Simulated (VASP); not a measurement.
A run of VASP 6.6.1:

The input INCAR:

```
SYSTEM = Ti3H
PREC = Accurate ; ENCUT = 520
EDIFF = 1E-6 ; ISMEAR = 0
SIGMA = 0.1 ; LREAL = .False.
LASPH = .True. ; NELM = 60
ALGO = Normal ; ISIF = 2
LWAVE = .False. ; LCHARG = .False.
LDIPOL = .True. ; IDIPOL = 3
DIPOL = 0.5 0.5 0.322 ; GGA = PE
NBANDS = 47
```

The input KPOINTS:

```
Automatic mesh
0
Gamma
  6 6 1
  0 0 0
```

The input POSCAR:

```
Ti3H
1.0
    4.6037402164      0.0000000000      0.0000000000
   -2.3018701082      3.9869559799      0.0000000000
    0.0000000000      0.0000000000     22.4968206792
Ti H
6 2
Direct
    0.6666666667      0.3333333333      0.1778029019
    0.3333333333      0.6666666667      0.2195747837
    0.0000000000      0.0000000000      0.2613466656
    0.6666666667      0.3333333333      0.2980472718
    0.3333333333      0.6666666667      0.3304570052
    0.0000000000      0.0000000000      0.3776898434
    0.2121905369      1.0000000000      0.4545895985
    0.7878094631      1.0000000000      0.4545895985
```

Potentials or basis: VASP PAW PBE potentials, release 64 (Ti_sv, H).

Run with:

```sh
$ cat potpaw_PBE.64/Ti_sv/POTCAR potpaw_PBE.64/H/POTCAR > POTCAR
$ mpirun -np 1 vasp_std > vasp.out
```

Hardware: 1 thread of Intel(R) Xeon(R) Platinum 8488C (Sapphire Rapids) (shared host).

Question: How long does it take, and how much memory?

Answer: Run time: 9.9 min on 1 thread of Intel(R) Xeon(R) Platinum 8488C (Sapphire Rapids) (shared host), peak memory 0.56 GiB. Counts: scf iterations 32, k points 13.
